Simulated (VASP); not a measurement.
# MgO (Imm2) in VASP: notebook

The runs below take MgO through single point, with r2SCAN.

Program: VASP 6.6.1. These are calculated values, not measurements. Logs are shortened: lines on timing, memory, paths and dates and some standing lists are left out, and cuts for length are marked.

## Step 1: The cell of the first run

The structure is orthorhombic, space group Imm2 (No. 44). Conventional cell: a = 3.020 Å, b = 4.270 Å, c = 3.020 Å, α = 90.00°, β = 90.00°, γ = 90.00°. Within 2.8 Å of Mg (site symmetry mm2) lie 6 O at 2.09 to 2.18 Å. Within 2.8 Å of O (site symmetry mm2) lie 6 Mg at 2.09 to 2.18 Å.

## Step 2: Single point, r2SCAN (all O atoms moved +0.062 Å, as atom 2 along Cartesian [1 1 0])

Input file POSCAR:

```
MgO
1.0
    0.0000000000      2.1351500000      2.1351500000
    2.1351500000      0.0000000000      2.1351500000
    2.1351500000      2.1351500000      0.0000000000
Mg O
1 1
Direct
    0.0000000000      0.0000000000      0.0000000000
    0.5000000000      0.5000000000      0.5206983930
```

Input file INCAR.step1:

```
SYSTEM = MgO
ALGO     = Normal         ! electronic algorithm
EDIFF    = 1E-5           ! SCF threshold, eV
ENCUT    = 920            ! plane-wave cutoff, eV
GGA      = PE             ! functional
GGA_COMPAT= .False.      
ISMEAR   = 0              ! smearing method
LASPH    = .True.         ! aspherical terms in the spheres
LCHARG   = .False.        ! write CHGCAR
LREAL    = .False.        ! projectors in reciprocal space
LWAVE    = .True.         ! write WAVECAR
NBANDS   = 15             ! bands
NELM     = 120            ! most SCF steps
PREC     = Accurate       ! precision mode
SIGMA    = 0.05           ! smearing width, eV
```

Input file INCAR.step2:

```
SYSTEM = MgO
ALGO     = Normal         ! electronic algorithm
EDIFF    = 1E-6           ! SCF threshold, eV
ENCUT    = 920            ! plane-wave cutoff, eV
GGA_COMPAT= .False.      
ISIF     = 2              ! what is computed and relaxed
ISMEAR   = 0              ! smearing method
ISTART   = 1            
LASPH    = .True.         ! aspherical terms in the spheres
LCHARG   = .False.        ! write CHGCAR
LMIXTAU  = .True.       
LREAL    = .False.        ! projectors in reciprocal space
LWAVE    = .False.        ! write WAVECAR
METAGGA  = R2SCAN         ! meta-GGA
NBANDS   = 15             ! bands
NELM     = 120            ! most SCF steps
PREC     = Accurate       ! precision mode
SIGMA    = 0.05           ! smearing width, eV
```

Input file KPOINTS:

```
k-points
0
Gamma
  10 10 10
  0 0 0
```

Potentials or basis: VASP PAW PBE potentials, release 64 (Mg_sv, O).

On the command line:

```sh
$ cat potpaw_PBE.64/Mg_sv/POTCAR potpaw_PBE.64/O/POTCAR > POTCAR
$ cp INCAR.step1 INCAR
$ mpirun -np 1 vasp_std > vasp.out
$ cp INCAR.step2 INCAR
$ mpirun -np 1 vasp_std > vasp.out
```

OUTCAR:

```text
SYSTEM = MgO
   EDIFF = 1E-6
   ENCUT = 920
   ISIF = 2
   ISMEAR = 0
   ISTART = 1
   LASPH = .True.
   LREAL = .False.
   METAGGA = R2SCAN
   NELM = 120
   PREC = Accurate

 ion  position               nearest neighbor table
   1  0.000  0.000  0.000-   2 2.09   2 2.09
   2  0.500  0.500  0.521-   1 2.09   1 2.09

  LATTYP: Found a face centered cubic cell.
 ALAT       =     4.2703000000

  Lattice vectors:

 A1 = (   0.0000000000,   2.1351500000,   2.1351500000)
 A2 = (   2.1351500000,   0.0000000000,   2.1351500000)
 A3 = (   2.1351500000,   2.1351500000,   0.0000000000)

Analysis of symmetry for initial positions (statically):
=====================================================================
 Subroutine PRICEL returns:
 Original cell was already a primitive cell.

 Routine SETGRP: Setting up the symmetry group for a
 face centered cubic supercell.

 Subroutine GETGRP returns: Found  4 space group operations
 (whereof  4 operations were pure point group operations)
 out of a pool of 48 trial point group operations.

The static configuration has the point symmetry C_2v.

Analysis of symmetry for dynamics (positions and initial velocities):
=====================================================================
 Subroutine PRICEL returns:
 Original cell was already a primitive cell.

 Routine SETGRP: Setting up the symmetry group for a
 face centered cubic supercell.

 Subroutine GETGRP returns: Found  4 space group operations
 (whereof  4 operations were pure point group operations)
 out of a pool of 48 trial point group operations.

The dynamic configuration has the point symmetry C_2v.

 Subroutine INISYM returns: Found  4 space group operations
 (whereof  4 operations are pure point group operations),
 and found     1 'primitive' translations

----------------------------------------------------------------------------------------

                                     Primitive cell

  volume of cell :      19.4677

  direct lattice vectors                    reciprocal lattice vectors
     0.000000000  2.135150000  2.135150000    -0.234175585  0.234175585  0.234175585
     2.135150000  0.000000000  2.135150000     0.234175585 -0.234175585  0.234175585
     2.135150000  2.135150000  0.000000000     0.234175585  0.234175585 -0.234175585

  length of vectors
     3.019558088  3.019558088  3.019558088     0.405604011  0.405604011  0.405604011

  position of ions in fractional coordinates (direct lattice)
     0.000000000  0.000000000  0.000000000
     0.500000000  0.500000000  0.520698393

  ion indices of the primitive-cell ions
   primitive index   ion index
                 1           1
                 2           2

----------------------------------------------------------------------------------------

 KPOINTS: k-points

Automatic generation of k-mesh.
 Grid dimensions read from file:
 generate k-points for:   10   10   10

 Generating k-lattice:

  Cartesian coordinates                     Fractional coordinates (reciprocal lattice)
    -0.023417558  0.023417558  0.023417558     0.100000000  0.000000000  0.000000000
     0.023417558 -0.023417558  0.023417558     0.000000000  0.100000000  0.000000000
     0.023417558  0.023417558 -0.023417558     0.000000000  0.000000000  0.100000000

  Length of vectors
     0.040560401  0.040560401  0.040560401

  Shift w.r.t. Gamma in fractional coordinates (k-lattice)
     0.000000000  0.000000000  0.000000000

 Subroutine IBZKPT returns following result:
 ===========================================

 Found    171 irreducible k-points:

 Following reciprocal coordinates:
            Coordinates               Weight
  0.000000  0.000000  0.000000      1.000000
  0.100000  0.000000  0.000000      4.000000
  0.000000  0.000000  0.100000      4.000000
  0.200000  0.000000  0.000000      4.000000
  0.000000  0.000000  0.200000      4.000000
  0.300000  0.000000  0.000000      4.000000
[... 16 lines left out ...]
  0.000000  0.400000  0.100000      8.000000
  0.100000  0.000000  0.400000      8.000000
 [... further k-points ...]
   k-points           NKPTS =    171   k-points in BZ     NKDIM =    171   number of bands    NBANDS=     15
   number of dos      NEDOS =    301   number of ions     NIONS =      2
   total plane-waves  NPLWV =  27000
   dimension x,y,z NGX =    30 NGY =   30 NGZ =   30
   dimension x,y,z NGXF=    60 NGYF=   60 NGZF=   60
   ions per type =               1   1
   NGX,Y,Z   is equivalent  to a cutoff of  16.52, 16.52, 16.52 a.u.
   NGXF,Y,Z  is equivalent  to a cutoff of  33.03, 33.03, 33.03 a.u.
 SYSTEM =  MgO
   PREC   = accura    normal or accurate (medium, high low for compatibility)
   ISTART =      1    job   : 0-new  1-cont  2-samecut
   ICHARG =      0    charge: 1-file 2-atom 10-const
   ISPIN  =      1    spin polarized calculation?
   LNONCOLLINEAR =      F non collinear calculations
   LSORBIT =      F    spin-orbit coupling
   LASPH  =      T    aspherical Exc in radial PAW
   ENCUT  =  920.0 eV  67.62 Ry    8.22 a.u.   7.47  7.47  7.47*2*pi/ulx,y,z
   NELM   =    120;   NELMIN=  2; NELMDL=  0     # of ELM steps
   EDIFF  = 0.1E-05   stopping-criterion for ELM
   LREAL  =      F    real-space projection
[... 7 lines left out ...]
   TEBEG  =    0.0;   TEEND  =   0.0 temperature during run
   PSTRESS=    0.0 pullay stress
   NELECT =      16.0000    total number of electrons
   NUPDOWN=      -1.0000    fix difference up-down
   EMIN   =  10.00;   EMAX   =-10.00  energy-range for DOS
   EFERMI =   0.00;   METHOD = LEGACY
   ISMEAR =     0;   SIGMA  =   0.05  broadening in eV -4-tet -1-fermi 0-gaus
   EFERMI_NEDOS =   21; number of points for ismear=-14 and -15
   IALGO  =     38    algorithm
   IMIX   =      4    mixing-type and parameters
     AMIX     =   0.40;   BMIX     =  1.00
     AMIX_MAG =   1.60;   BMIX_MAG =  1.00
  volume/ion in A,a.u.               =       9.73        65.69
  Fermi-wavevector in a.u.,A,eV,Ry     =   1.533474  2.897846 31.994681  2.351543
  Thomas-Fermi vector in A             =   2.640536
   LORBIT       =      0    0 simple, 1 ext, 2 COOP (PROOUT), +10 PAW based schemes
   METAGGA = R2SCAN    functional components
   LHFCALC =     F    Hartree Fock is set to
   AEXX    =    0.0000 exact exchange contribution
   IVDW    =     0    specifies the selected vdW correction
   LEPSILON=     F    determine dielectric tensor
   LRPA    =     F    only Hartree local field effects (RPA)
 non-spin polarized calculation
 Gauss-broadening in eV      SIGMA  =   0.05
  energy-cutoff  :      920.00
  volume of cell :       19.47
 maximum number of plane-waves:      1251
 NGX is ok and might be reduce to    30

 number of electron      15.9999993 magnetization

 Free energy of the ion-electron system (eV)
  ---------------------------------------------------
  ext. energy  EPLUGINS =         0.00000000
  ---------------------------------------------------
  free energy    TOTEN  =       -16.12938465 eV

  energy without entropy =      -16.12938465  energy(sigma->0) =      -16.12938465

 E-fermi :   2.6481     XC(G=0): -11.8131

 val. band max:        2.2209489490   @ k =   0.0000   0.0000   0.0000
 cond. band min:       7.4591128632   @ k =   0.0000   0.0000   0.0000
 fundamental gap:      5.2381639142
 Fermi energy:         2.6481158586

 k-point     1 :       0.0000    0.0000    0.0000
  band No.  band energies     occupation
      1     -72.9014      2.00000
      2     -37.9918      2.00000
      3     -37.9910      2.00000
      4     -37.9903      2.00000
      5     -15.7624      2.00000
      6       2.2143      2.00000
      7       2.2203      2.00000
      8       2.2209      2.00000
      9       7.4591      0.00000
     10      18.8389      0.00000
     11      18.8544      0.00000
     12      18.8627      0.00000
     13      22.8168      0.00000
     14      24.6244      0.00000
     15      24.6300      0.00000

 k-point     2 :       0.1000    0.0000    0.0000
  band No.  band energies     occupation
      1     -72.9008      2.00000
      2     -37.9975      2.00000
      3     -37.9925      2.00000
      4     -37.9914      2.00000
      5     -15.6637      2.00000
      6       1.6012      2.00000
      7       2.1540      2.00000
      8       2.1588      2.00000
      9       8.0720      0.00000
     10      17.5993      0.00000
     11      19.0858      0.00000
     12      19.1019      0.00000
     13      23.8766      0.00000
     14      23.8780      0.00000
     15      24.4659      0.00000

 k-point     3 :       0.0000    0.0000    0.1000
  band No.  band energies     occupation
      1     -72.9008      2.00000
      2     -37.9985      2.00000
      3     -37.9920      2.00000
      4     -37.9909      2.00000
      5     -15.6637      2.00000
      6       1.6060      2.00000
      7       2.1497      2.00000
      8       2.1568      2.00000
      9       8.0730      0.00000
     10      17.6130      0.00000
     11      19.0766      0.00000
     12      19.0957      0.00000
     13      23.8741      0.00000
     14      23.8834      0.00000
     15      24.4664      0.00000
[... 343 lines left out ...]
 k-point    23 :       0.0000    0.4000    0.1000
  band No.  band energies     occupation
      1     -72.8956      2.00000
      2     -38.0489      2.00000
      3     -38.0003      2.00000
      4     -37.9995      2.00000
      5     -14.7673      2.00000
      6      -1.5253      2.00000
      7       1.4530      2.00000
      8       1.5646      2.00000
      9      11.0550      0.00000
     10      15.1296      0.00000
     11      18.5714      0.00000
     12      19.7329      0.00000
     13      23.2010      0.00000
     14      25.6194      0.00000
     15      25.8820      0.00000

 k-point    24 :       0.1000    0.0000    0.4000
  band No.  band energies     occupation
      1     -72.8956      2.00000
      2     -38.0498      2.00000
      3     -37.9999      2.00000
      4     -37.9988      2.00000
      5     -14.7673      2.00000
      6      -1.5241      2.00000
      7       1.4461      2.00000
      8       1.5635      2.00000
      9      11.0607      0.00000
     10      15.1391      0.00000
     11      18.5762      0.00000
     12      19.7408      0.00000
     13      23.1706      0.00000
     14      25.6165      0.00000
     15      25.8861      0.00000

 [... further k-points ...]

------------------------ aborting loop because EDIFF is reached ----------------------------------------

  FORCE on cell =-STRESS in cart. coord.  units (eV):
  Direction    XX          YY          ZZ          XY          YZ          ZX
  --------------------------------------------------------------------------------------
  -------------------------------------------------------------------------------------
  Total       -0.7242126     -0.7242126     -0.7973488     -0.0087910      0.0000000      0.0000000
  in kB      -59.6020906    -59.6020906    -65.6211421     -0.7234959      0.0000000      0.0000000
  external PRESSURE =     -61.6084411 kB  Pullay stress =       0.0000000 kB

 VOLUME and BASIS-vectors are now :
 -----------------------------------------------------------------------------
  energy-cutoff  :      920.00
  volume of cell :       19.47
      direct lattice vectors                 reciprocal lattice vectors
     0.000000000  2.135150000  2.135150000    -0.234175585  0.234175585  0.234175585
     2.135150000  0.000000000  2.135150000     0.234175585 -0.234175585  0.234175585
     2.135150000  2.135150000  0.000000000     0.234175585  0.234175585 -0.234175585

 POSITION                                       TOTAL-FORCE (eV/Angst)
 -----------------------------------------------------------------------------------
      0.00000      0.00000      0.00000         0.208235      0.208235     -0.000000
      2.17934      2.17934      2.13515        -0.208235     -0.208235      0.000000
 -----------------------------------------------------------------------------------
    total drift:                                0.008353      0.008353     -0.000000

  FREE ENERGIE OF THE ION-ELECTRON SYSTEM (eV)
  ---------------------------------------------------
  free  energy   TOTEN  =       -16.1293846455 eV

  energy  without entropy=      -16.1293846455  energy(sigma->0) =      -16.12938465
```

It took 5.3 min on 1 thread of AMD EPYC 7R13 (Zen 3), shared host; peak memory 0.22 GiB.

Results:

| Property | Result |
| --- | --- |
| Free energy | -16.1294 eV |
| Pressure | -6.2 GPa |
| Largest force | 0.294 eV/Å |
| Band gap on the k mesh | 5.24 eV |

Forces in eV/Å, atoms in the order of the input:
```
Mg   0.208  0.208  0.000
O   -0.208 -0.208  0.000
```

Caveat: the cell differs from its parent crystal (all O atoms moved +0.062 Å, as atom 2 along Cartesian [1 1 0]); the cell stands under tension; the PAW data sets were made with another functional, which shifts forces and pressure a little.

(Part 1 of 2 ends here.)
